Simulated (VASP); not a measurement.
# BeH3 (Pm-3n) in VASP: a series of runs

Runs on BeH3. Level: PBE. Tasks: single point.

Everything below comes from runs of VASP 6.6.1. Logs are shortened: lines on timing, memory, paths and dates and some standing lists are left out, and cuts for length are marked.

**1. The cell of the first run**

Symmetry: Pm-3n, No. 223, cubic system. Conventional cell: a = 3.277 Å, b = 3.277 Å, c = 3.277 Å, α = 90.00°, β = 90.00°, γ = 90.00°. Be (site symmetry m-3) has 12 H at 1.83 Å within 2.4 Å. H (site symmetry -4m2) has 10 H at 1.64 to 2.01 Å and 4 Be at 1.83 Å within 2.2 Å.

**2. Single point, PBE**

Input file INCAR:

```
SYSTEM = BeH3
PREC = Accurate ; ENCUT = 600
EDIFF = 1E-6 ; ISMEAR = 0
SIGMA = 0.1 ; LREAL = .False.
LASPH = .True. ; NELM = 120
ALGO = Normal ; ISIF = 2
LWAVE = .False. ; LCHARG = .True.
GGA = PE ; LELF = .True.
LVHAR = .True. ; NBANDS = 15
GGA_COMPAT = .False.
```

Input file KPOINTS:

```
Automatic mesh
0
Gamma
  4 4 4
  0 0 0
```

Input file POSCAR:

```
BeH3
1.0
    3.2773398453      0.0000000000      0.0000000000
    0.0000000000      3.2773398453      0.0000000000
    0.0000000000      0.0000000000      3.2773398453
Be H
2 6
Direct
    0.0000000000      0.0000000000      0.0000000000
    0.5000000000      0.5000000000      0.5000000000
    0.0000000000      0.5000000000      0.2500000000
    0.0000000000      0.5000000000      0.7500000000
    0.2500000000      0.0000000000      0.5000000000
    0.7500000000      0.0000000000      0.5000000000
    0.5000000000      0.7500000000      0.0000000000
    0.5000000000      0.2500000000      0.0000000000
```

Potentials or basis: VASP PAW PBE potentials, release 64 (Be, H).

On the command line:

```
$ cat potpaw_PBE.64/Be/POTCAR potpaw_PBE.64/H/POTCAR > POTCAR
$ mpirun -np 1 vasp_std > vasp.out
```

OUTCAR:

```text
SYSTEM = BeH3
   PREC = Accurate
   ENCUT = 600
   EDIFF = 1E-6
   ISMEAR = 0
   LREAL = .False.
   LASPH = .True.
   NELM = 120
   ISIF = 2
   GGA = PE

 ion  position               nearest neighbor table
   1  0.000  0.000  0.000-
   2  0.500  0.500  0.500-
   3  0.000  0.500  0.250-
   4  0.000  0.500  0.750-
   5  0.250  0.000  0.500-
   6  0.750  0.000  0.500-
   7  0.500  0.750  0.000-
   8  0.500  0.250  0.000-

  LATTYP: Found a simple cubic cell.
 ALAT       =     3.2773398453

  Lattice vectors:

 A1 = (   3.2773398453,   0.0000000000,   0.0000000000)
 A2 = (   0.0000000000,   3.2773398453,   0.0000000000)
 A3 = (   0.0000000000,   0.0000000000,   3.2773398453)

Analysis of symmetry for initial positions (statically):
=====================================================================
 Subroutine PRICEL returns:
 Original cell was already a primitive cell.

 Routine SETGRP: Setting up the symmetry group for a
 simple cubic supercell.

 Subroutine GETGRP returns: Found 48 space group operations
 (whereof 24 operations were pure point group operations)
 out of a pool of 48 trial point group operations.

The static configuration has the point symmetry T_h .
 The point group associated with its full space group is O_h .

Analysis of symmetry for dynamics (positions and initial velocities):
=====================================================================
 Subroutine PRICEL returns:
 Original cell was already a primitive cell.

 Routine SETGRP: Setting up the symmetry group for a
 simple cubic supercell.

 Subroutine GETGRP returns: Found 48 space group operations
 (whereof 24 operations were pure point group operations)
 out of a pool of 48 trial point group operations.

The dynamic configuration has the point symmetry T_h .
 The point group associated with its full space group is O_h .

 Subroutine INISYM returns: Found 48 space group operations
 (whereof 24 operations are pure point group operations),
 and found     1 'primitive' translations

----------------------------------------------------------------------------------------

                                     Primitive cell

  volume of cell :      35.2018

  direct lattice vectors                    reciprocal lattice vectors
     3.277339845  0.000000000  0.000000000     0.305125513  0.000000000  0.000000000
     0.000000000  3.277339845  0.000000000     0.000000000  0.305125513  0.000000000
     0.000000000  0.000000000  3.277339845     0.000000000  0.000000000  0.305125513

  length of vectors
     3.277339845  3.277339845  3.277339845     0.305125513  0.305125513  0.305125513

  position of ions in fractional coordinates (direct lattice)
     0.000000000  0.000000000  0.000000000
     0.500000000  0.500000000  0.500000000
     0.000000000  0.500000000  0.250000000
     0.000000000  0.500000000  0.750000000
     0.250000000  0.000000000  0.500000000
     0.750000000  0.000000000  0.500000000
     0.500000000  0.750000000  0.000000000
     0.500000000  0.250000000  0.000000000

  ion indices of the primitive-cell ions
   primitive index   ion index
                 1           1
                 2           2
                 3           3
                 4           4
                 5           5
                 6           6
                 7           7
                 8           8

----------------------------------------------------------------------------------------

 KPOINTS: Automatic mesh

Automatic generation of k-mesh.
 Grid dimensions read from file:
 generate k-points for:    4    4    4

 Generating k-lattice:

  Cartesian coordinates                     Fractional coordinates (reciprocal lattice)
     0.076281378  0.000000000  0.000000000     0.250000000  0.000000000  0.000000000
     0.000000000  0.076281378  0.000000000     0.000000000  0.250000000  0.000000000
     0.000000000  0.000000000  0.076281378     0.000000000  0.000000000  0.250000000

  Length of vectors
     0.076281378  0.076281378  0.076281378

  Shift w.r.t. Gamma in fractional coordinates (k-lattice)
     0.000000000  0.000000000  0.000000000

 Subroutine IBZKPT returns following result:
 ===========================================

 Found     10 irreducible k-points:

 Following reciprocal coordinates:
            Coordinates               Weight
  0.000000  0.000000  0.000000      1.000000
  0.250000  0.000000  0.000000      6.000000
  0.500000  0.000000  0.000000      3.000000
  0.250000  0.250000  0.000000     12.000000
  0.500000  0.250000  0.000000     12.000000
  0.500000  0.500000  0.000000      3.000000
  0.250000  0.250000  0.250000      8.000000
  0.500000  0.250000  0.250000     12.000000
  0.500000  0.500000  0.250000      6.000000
  0.500000  0.500000  0.500000      1.000000
   k-points           NKPTS =     10   k-points in BZ     NKDIM =     10   number of bands    NBANDS=     15
   number of dos      NEDOS =    301   number of ions     NIONS =      8
   total plane-waves  NPLWV =  21952
   dimension x,y,z NGX =    28 NGY =   28 NGZ =   28
   dimension x,y,z NGXF=    56 NGYF=   56 NGZF=   56
   ions per type =               2   6
   NGX,Y,Z   is equivalent  to a cutoff of  14.20, 14.20, 14.20 a.u.
   NGXF,Y,Z  is equivalent  to a cutoff of  28.41, 28.41, 28.41 a.u.
 SYSTEM =  BeH3
   PREC   = accura    normal or accurate (medium, high low for compatibility)
   ISTART =      0    job   : 0-new  1-cont  2-samecut
   ICHARG =      2    charge: 1-file 2-atom 10-const
   ISPIN  =      1    spin polarized calculation?
   LNONCOLLINEAR =      F non collinear calculations
   LSORBIT =      F    spin-orbit coupling
   LASPH  =      T    aspherical Exc in radial PAW
   ENCUT  =  600.0 eV  44.10 Ry    6.64 a.u.   6.55  6.55  6.55*2*pi/ulx,y,z
   NELM   =    120;   NELMIN=  2; NELMDL= -5     # of ELM steps
   EDIFF  = 0.1E-05   stopping-criterion for ELM
   LREAL  =      F    real-space projection
   EDIFFG = 0.1E-04   stopping-criterion for IOM
   NSW    =      0    number of steps for IOM
   IBRION =     -1    ionic relax: 0-MD 1-quasi-New 2-CG
   NFREE  =      0    steps in history (QN), initial steepest desc. (CG)
   ISIF   =      2    stress and relaxation
   ISYM   =      2    0-nonsym 1-usesym 2-fastsym
   POTIM  = 0.5000    time-step for ionic-motion
   TEBEG  =    0.0;   TEEND  =   0.0 temperature during run
   PSTRESS=    0.0 pullay stress
   NELECT =      10.0000    total number of electrons
   NUPDOWN=      -1.0000    fix difference up-down
   EMIN   =  10.00;   EMAX   =-10.00  energy-range for DOS
   EFERMI =   0.00;   METHOD = LEGACY
   ISMEAR =     0;   SIGMA  =   0.10  broadening in eV -4-tet -1-fermi 0-gaus
   EFERMI_NEDOS =   21; number of points for ismear=-14 and -15
   IALGO  =     38    algorithm
   IMIX   =      4    mixing-type and parameters
     AMIX     =   0.40;   BMIX     =  1.00
     AMIX_MAG =   1.60;   BMIX_MAG =  1.00
  volume/ion in A,a.u.               =       4.40        29.69
  Fermi-wavevector in a.u.,A,eV,Ry     =   1.076184  2.033694 15.757898  1.158173
  Thomas-Fermi vector in A             =   2.212062
   LORBIT       =      0    0 simple, 1 ext, 2 COOP (PROOUT), +10 PAW based schemes
   GGA     = PE    functional components
   LHFCALC =     F    Hartree Fock is set to
   AEXX    =    0.0000 exact exchange contribution
   IVDW    =     0    specifies the selected vdW correction
   LEPSILON=     F    determine dielectric tensor
   LRPA    =     F    only Hartree local field effects (RPA)
 non-spin polarized calculation
 Gauss-broadening in eV      SIGMA  =   0.10
  energy-cutoff  :      600.00
  volume of cell :       35.20
 maximum number of plane-waves:      1208
 NGX is ok and might be reduce to    28

 number of electron      10.0000000 magnetization

 number of electron       9.9999996 magnetization

 Free energy of the ion-electron system (eV)
  ---------------------------------------------------
  ext. energy  EPLUGINS =         0.00000000
  ---------------------------------------------------
  free energy    TOTEN  =       -21.27971255 eV

  energy without entropy =      -21.25015309  energy(sigma->0) =      -21.26493282

 E-fermi :   3.9852     XC(G=0): -10.6026

 val. band max:        3.9424679266   @ k =   0.2500   0.2500   0.2500
 cond. band min:       4.4957161510   @ k =   0.5000   0.0000   0.0000
 fundamental gap:      0.5532482244
 Fermi energy:         3.9852238206

 k-point     1 :       0.0000    0.0000    0.0000
  band No.  band energies     occupation
      1      -9.4811      2.00000
      2       1.2654      2.00000
      3       1.2654      2.00000
      4       2.4621      2.00000
      5       2.4621      2.00000
      6       2.4621      2.00000
      7       8.9570      0.00000
      8      13.2639      0.00000
      9      13.2639      0.00000
     10      13.2639      0.00000
     11      13.7836      0.00000
     12      13.7836      0.00000
     13      13.7836      0.00000
     14      18.0830      0.00000
     15      18.0830      0.00000
[... 145 lines left out ...]
 k-point    10 :       0.5000    0.5000    0.5000
  band No.  band energies     occupation
      1      -1.2661      2.00000
      2      -1.2661      2.00000
      3      -1.2661      2.00000
      4      -1.2661      2.00000
      5      -1.2661      2.00000
      6      -1.2661      2.00000
      7       4.6949      0.00000
      8       4.6949      0.00000
      9      18.9691      0.00000
     10      18.9691      0.00000
     11      18.9691      0.00000
     12      18.9691      0.00000
     13      18.9691      0.00000
     14      18.9691      0.00000
     15      27.6637      0.00000

------------------------ aborting loop because EDIFF is reached ----------------------------------------

  FORCE on cell =-STRESS in cart. coord.  units (eV):
  Direction    XX          YY          ZZ          XY          YZ          ZX
  --------------------------------------------------------------------------------------
  -------------------------------------------------------------------------------------
  Total       -0.0590672     -0.0590672     -0.0590672      0.0000000     -0.0000000     -0.0000000
  in kB       -2.6883917     -2.6883917     -2.6883917      0.0000000     -0.0000000     -0.0000000
  external PRESSURE =      -2.6883917 kB  Pullay stress =       0.0000000 kB

 VOLUME and BASIS-vectors are now :
 -----------------------------------------------------------------------------
  energy-cutoff  :      600.00
  volume of cell :       35.20
      direct lattice vectors                 reciprocal lattice vectors
     3.277339845  0.000000000  0.000000000     0.305125513  0.000000000  0.000000000
     0.000000000  3.277339845  0.000000000     0.000000000  0.305125513  0.000000000
     0.000000000  0.000000000  3.277339845     0.000000000  0.000000000  0.305125513

 POSITION                                       TOTAL-FORCE (eV/Angst)
 -----------------------------------------------------------------------------------
      0.00000      0.00000      0.00000         0.000000      0.000000     -0.000000
      1.63867      1.63867      1.63867         0.000000      0.000000     -0.000000
      0.00000      1.63867      0.81933        -0.000000     -0.000000     -0.000000
      0.00000      1.63867      2.45800         0.000000      0.000000      0.000000
      0.81933      0.00000      1.63867        -0.000000      0.000000      0.000000
      2.45800      0.00000      1.63867         0.000000     -0.000000     -0.000000
      1.63867      2.45800      0.00000         0.000000      0.000000     -0.000000
      1.63867      0.81933      0.00000         0.000000     -0.000000     -0.000000
 -----------------------------------------------------------------------------------
    total drift:                                0.000000      0.000000     -0.000000

  FREE ENERGIE OF THE ION-ELECTRON SYSTEM (eV)
  ---------------------------------------------------
  free  energy   TOTEN  =       -21.2797125514 eV

  energy  without entropy=      -21.2501530904  energy(sigma->0) =      -21.26493282
```

Wall time 17 s (1 thread of Intel Xeon 8481C, shared host); peak memory 0.14 GiB.

What came out:

```
Free energy            : -21.2797 eV
Pressure               : -0.3 GPa
Band gap on the k mesh : zero (bands 5 and 6 overlap by 6.79 eV)
```

Levels at points of the mesh, in eV from the Fermi level:
```csv
k point,band 3,band 4,band 5,band 6,band 7,band 8
"(0.00, 0.00, 0.00)",-2.72,-1.52,-1.52,-1.52,4.97,9.28
"(0.50, 0.00, 0.00)",-0.05,-0.05,0.51,0.51,3.58,3.58
"(0.50, 0.50, 0.00)",-5.99,-5.99,1.53,2.63,5.22,5.22
"(0.50, 0.50, 0.50)",-5.25,-5.25,-5.25,-5.25,0.71,0.71
```

Caveat: the k points lie up to 0.48 Å⁻¹ apart, too coarse for converged energies and pressures of a metal.

**3. Single point, PBE**

Input file INCAR:

```
SYSTEM = BeH3
  ALGO = Normal
  EDIFF = 1E-6
  ENCUT = 600
  GGA = PE
  GGA_COMPAT = .FALSE.
  ISIF = 2
  ISMEAR = 0
  LASPH = .TRUE.
  LCHARG = .TRUE.
  LELF = .TRUE.
  LREAL = .FALSE.
  LVHAR = .TRUE.
  LWAVE = .FALSE.
  NBANDS = 15
  NELM = 120
  PREC = Accurate
  SIGMA = 0.1
```

Input file KPOINTS:

```
k-points
0
G
  12 12 12
  0 0 0
```

POSCAR, as its differences from that of step 2:

```diff
@@ -2,5 +2,5 @@
 1.0
-    3.2773398453      0.0000000000      0.0000000000
-    0.0000000000      3.2773398453      0.0000000000
-    0.0000000000      0.0000000000      3.2773398453
+    3.2788797725      0.0000000000      0.0000000000
+    0.0000000000      3.2788797725      0.0000000000
+    0.0000000000      0.0000000000      3.2788797725
 Be H
```

Potentials or basis: VASP PAW PBE potentials, release 64 (Be, H).

On the command line:

```
$ cat potpaw_PBE.64/Be/POTCAR potpaw_PBE.64/H/POTCAR > POTCAR
$ mpirun -np 1 vasp_std > vasp.out
```

Run time: 40 s. Hardware: 1 thread of Intel Xeon 8481C, shared host; peak memory 0.18 GiB.

The run converged. Its results:

```yaml
Free_energy: -21.3539 eV
Pressure: -0.1 GPa
Band_gap_on_the_k_mesh: zero (bands 5 and 6 overlap by 6.77 eV)
```

Levels at points of the mesh, in eV from the Fermi level:
```csv
k point,band 1,band 2,band 3,band 4,band 5,band 6,band 7,band 8,band 9,band 10
"(0.00, 0.00, 0.00)",-13.74,-3.01,-3.01,-1.81,-1.81,-1.81,4.68,8.99,8.99,8.99
"(0.50, 0.00, 0.00)",-10.77,-10.77,-0.34,-0.34,0.22,0.22,3.29,3.29,5.52,5.52
"(0.50, 0.50, 0.00)",-8.84,-8.79,-6.27,-6.27,1.24,2.34,4.94,4.94,6.38,7.66
"(0.50, 0.50, 0.50)",-5.53,-5.53,-5.53,-5.53,-5.53,-5.53,0.43,0.43,14.69,14.69
```

The gap in the log of VASP goes by the Fermi energy; the results here count the filled bands.